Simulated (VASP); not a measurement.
# Bi2Se3 (R-3m) in VASP: notebook, part 3 of 3

VASP 6.6.1.

## (5) Electric field gradients, PBEsol (equal xx and yy strain of +3 %)

The input, INCAR:

```
PREC = Accurate
ENCUT = 520
EDIFF = 1E-8
ISMEAR = -1
SIGMA = 0.03
LREAL = F
LASPH = T
NELM = 60
ALGO = Normal
ISIF = 2
LWAVE = F
LCHARG = F
GGA = PS
LEFG = T
NBANDS = 32
```

The input, KPOINTS:

```
Automatic mesh
0
Gamma
  6 6 6
```

The input, POSCAR:

```
Bi2Se3
1.0
    2.1336442757      1.2318600969      9.5453300000
   -2.1336442757      1.2318600969      9.5453300000
    0.0000000000     -2.4637201939      9.5453300000
Bi Se
2 3
Direct
    0.4008000000      0.4008000000      0.4008000000
    0.5992000000      0.5992000000      0.5992000000
    0.0000000000      0.0000000000      0.0000000000
    0.2117000000      0.2117000000      0.2117000000
    0.7883000000      0.7883000000      0.7883000000
```

Potentials or basis: VASP PAW PBE potentials, release 64 (Bi_d, Se).

The run is started by

```sh
cat potpaw_PBE.64/Bi_d/POTCAR potpaw_PBE.64/Se/POTCAR > POTCAR
mpirun -np 1 vasp_std > vasp.out
```

OUTCAR:

```text
PREC = Accurate
   ENCUT = 520
   EDIFF = 1E-8
   ISMEAR = -1
   LREAL = F
   LASPH = T
   NELM = 60
   ISIF = 2
   GGA = PS

 ion  position               nearest neighbor table
   1  0.401  0.401  0.401-   5 2.91   5 2.91   5 2.91   3 3.13   3 3.13   3 3.13
   2  0.599  0.599  0.599-   4 2.91   4 2.91   4 2.91   3 3.13   3 3.13   3 3.13
   3  0.000  0.000  0.000-   2 3.13   1 3.13   2 3.13   2 3.13   1 3.13   1 3.13
   4  0.212  0.212  0.212-   2 2.91   2 2.91   2 2.91
   5  0.788  0.788  0.788-   1 2.91   1 2.91   1 2.91

  LATTYP: Found a trigonal (rhomboedric) cell.
 ALAT       =     9.8581561157
 COS(alpha) =     0.9063122859

  Lattice vectors:

 A1 = (   2.1336442757,   1.2318600969,   9.5453300000)
 A2 = (  -2.1336442757,   1.2318600969,   9.5453300000)
 A3 = (   0.0000000000,  -2.4637201939,   9.5453300000)

Analysis of symmetry for initial positions (statically):
=====================================================================
 Subroutine PRICEL returns:
 Original cell was already a primitive cell.

 Routine SETGRP: Setting up the symmetry group for a
 trigonal (rhombohedral) supercell.

 Subroutine GETGRP returns: Found 12 space group operations
 (whereof 12 operations were pure point group operations)
 out of a pool of 12 trial point group operations.

The static configuration has the point symmetry D_3d.

Analysis of symmetry for dynamics (positions and initial velocities):
=====================================================================
 Subroutine PRICEL returns:
 Original cell was already a primitive cell.

[... 1015 lines left out ...]
  -------------------------------------------------------------------------------------
  Total       -3.7442365     -3.7442365     -2.5820572      0.0000000      0.0000000      0.0000000
  in kB      -39.8518291    -39.8518291    -27.4821582      0.0000000      0.0000000      0.0000000
  external PRESSURE =     -35.7286054 kB  Pullay stress =       0.0000000 kB

 VOLUME and BASIS-vectors are now :
 -----------------------------------------------------------------------------
  energy-cutoff  :      520.00
  volume of cell :      150.53
      direct lattice vectors                 reciprocal lattice vectors
     2.133644276  1.231860097  9.545330000     0.234340844  0.135296749  0.034921091
    -2.133644276  1.231860097  9.545330000    -0.234340844  0.135296749  0.034921091
     0.000000000 -2.463720194  9.545330000     0.000000000 -0.270593499  0.034921091

 POSITION                                       TOTAL-FORCE (eV/Angst)
 -----------------------------------------------------------------------------------
      0.00000     -0.00000     11.47730        -0.000000      0.000000     -0.003308
      0.00000     -0.00000     17.15869        -0.000000     -0.000000      0.003308
      0.00000      0.00000      0.00000         0.000000      0.000000     -0.000000
      0.00000     -0.00000      6.06224        -0.000000     -0.000000      0.255195
      0.00000     -0.00000     22.57375        -0.000000      0.000000     -0.255195
 -----------------------------------------------------------------------------------
    total drift:                                0.000000      0.000000     -0.000000

  FREE ENERGIE OF THE ION-ELECTRON SYSTEM (eV)
  ---------------------------------------------------
  free  energy   TOTEN  =       -21.9307362191 eV

  energy  without entropy=      -21.9304829265  energy(sigma->0) =      -21.93060957

 Electric field gradients (V/A^2)
---------------------------------------------------------------------
 ion       V_xx      V_yy      V_zz      V_xy      V_xz      V_yz
---------------------------------------------------------------------
   1       1.312     1.312    -2.624    -0.000    -0.000     0.000
   2       1.312     1.312    -2.624     0.000     0.000     0.000
   3     -26.542   -26.542    53.084    -0.000     0.000     0.000
   4      11.240    11.240   -22.481    -0.000    -0.000     0.000
   5      11.240    11.240   -22.481     0.000     0.000     0.000
---------------------------------------------------------------------

 Electric field gradients after diagonalization (V/A^2)
 (convention: |V_zz| > |V_xx| > |V_yy|)
----------------------------------------------------------------------
 ion       V_xx      V_yy      V_zz     asymmetry (V_yy - V_xx)/ V_zz
----------------------------------------------------------------------
   1       1.312     1.312    -2.624       0.000
   2       1.312     1.312    -2.624       0.000
   3     -26.542   -26.542    53.084       0.000
   4      11.240    11.240   -22.481       0.000
   5      11.240    11.240   -22.481       0.000
----------------------------------------------------------------------

           NMR quadrupolar parameters

 Cq : quadrupolar parameter    Cq=e*Q*V_zz/h
 eta: asymmetry parameters     (V_yy - V_xx)/ V_zz
 Q  : nuclear electric quadrupole moment in mb (millibarn)
----------------------------------------------------------------------
 ion       Cq(MHz)       eta       Q (mb)
----------------------------------------------------------------------
   1      -0.006       0.000       1.000
   2      -0.006       0.000       1.000
   3       0.128       0.000       1.000
   4      -0.054       0.000       1.000
   5      -0.054       0.000       1.000
----------------------------------------------------------------------
```

OSZICAR:

```text
N       E                     dE             d eps       ncg     rms          rms(c)
DAV:   1     0.461388685663E+03    0.46139E+03   -0.22761E+04  2048   0.153E+03
DAV:   2     0.309642249131E+02   -0.43042E+03   -0.41267E+03  2104   0.402E+02
DAV:   3    -0.204675526278E+02   -0.51432E+02   -0.49186E+02  2680   0.148E+02
DAV:   4    -0.226726043903E+02   -0.22051E+01   -0.21939E+01  2240   0.323E+01
DAV:   5    -0.227504042077E+02   -0.77800E-01   -0.77785E-01  2904   0.622E+00    0.486E+00
DAV:   6    -0.219305212569E+02    0.81988E+00   -0.10824E+00  2784   0.747E+00    0.292E+00
DAV:   7    -0.219300599552E+02    0.46130E-03   -0.31308E-01  2288   0.242E+00    0.158E+00
DAV:   8    -0.219307371797E+02   -0.67722E-03   -0.41543E-02  2488   0.102E+00    0.509E-01
DAV:   9    -0.219306114342E+02    0.12575E-03   -0.25168E-03  2728   0.414E-01    0.113E-01
DAV:  10    -0.219306946167E+02   -0.83182E-04   -0.72091E-04  2488   0.148E-01    0.571E-02
DAV:  11    -0.219307205075E+02   -0.25891E-04   -0.92747E-05  2384   0.579E-02    0.301E-02
DAV:  12    -0.219307362055E+02   -0.15698E-04   -0.35393E-05  2552   0.300E-02    0.669E-03
DAV:  13    -0.219307363641E+02   -0.15861E-06   -0.23072E-06  2784   0.110E-02    0.430E-03
DAV:  14    -0.219307362549E+02    0.10925E-06   -0.64691E-07  2616   0.430E-03    0.104E-03
DAV:  15    -0.219307362097E+02    0.45143E-07   -0.80484E-08  2136   0.160E-03    0.376E-04
DAV:  16    -0.219307362191E+02   -0.93196E-08   -0.70488E-09  1616   0.505E-04
   1 F= -.21930736E+02 E0= -.21930610E+02  d E =-.253293E-03
```

stdout:

```text
POSCAR found type information on POSCAR BiSe
 POSCAR found :  2 types and       5 ions
 scaLAPACK will be used
 -----------------------------------------------------------------------------
|                                                                             |
|                                                                             |
|     You enforced a specific xc type in the INCAR file but a different       |
|     I HOPE YOU KNOW WHAT YOU ARE DOING!                                     |
|                                                                             |
 -----------------------------------------------------------------------------

 LDA part: xc-table for (Slater+PW92), standard interpolation
 POSCAR, INCAR and KPOINTS ok, starting setup
 FFT: planning ... GRIDC
 FFT: planning ... GRID_SOFT
 FFT: planning ... GRID
 WAVECAR not read
 entering main loop
ion   1

ion   2

ion   3

ion   4

ion   5
```

Run time: 16 min. Hardware: 1 thread of Oxide Virtual Turin-like, shared host; peak memory 0.91 GiB.

Results:

```yaml
Free_energy: -21.9307 eV
Pressure: -3.6 GPa
Largest_force: 0.255 eV/Å
Band_gap_on_the_k_mesh: 0.10 eV
Largest_electric_field_gradient_by_atom: Bi -2.6; Se +53.1, -22.5 (each value once) V/Å²
```

Forces on the atoms (eV/Å):
```
Bi   0.000  0.000 -0.003
Bi   0.000  0.000  0.003
Se   0.000  0.000  0.000
Se   0.000  0.000  0.255
Se   0.000  0.000 -0.255
```

Stress tensor (GPa, compression positive):
```
-3.99  0.00  0.00
 0.00 -3.99  0.00
 0.00  0.00 -2.75
```

Electric field gradients, principal values (V/Å²):
| atom | least | middle | greatest (by size) |
| --- | --- | --- | --- |
| 1 Bi | 1.312 | 1.312 | -2.624 |
| 2 Bi | 1.312 | 1.312 | -2.624 |
| 3 Se | -26.542 | -26.542 | 53.084 |
| 4 Se | 11.240 | 11.240 | -22.481 |
| 5 Se | 11.240 | 11.240 | -22.481 |

Caveat: the cell differs from its parent crystal (equal xx and yy strain of +3 %); the cell stands under tension; without QUAD_EFG the Cq values of the log hold for a quadrupole moment of 1 mb, not for the nuclei; the PAW data sets were made with another functional, which shifts forces and pressure a little; spin-orbit coupling is left out, which moves the levels of the heavy elements. A k mesh can miss the band edges.
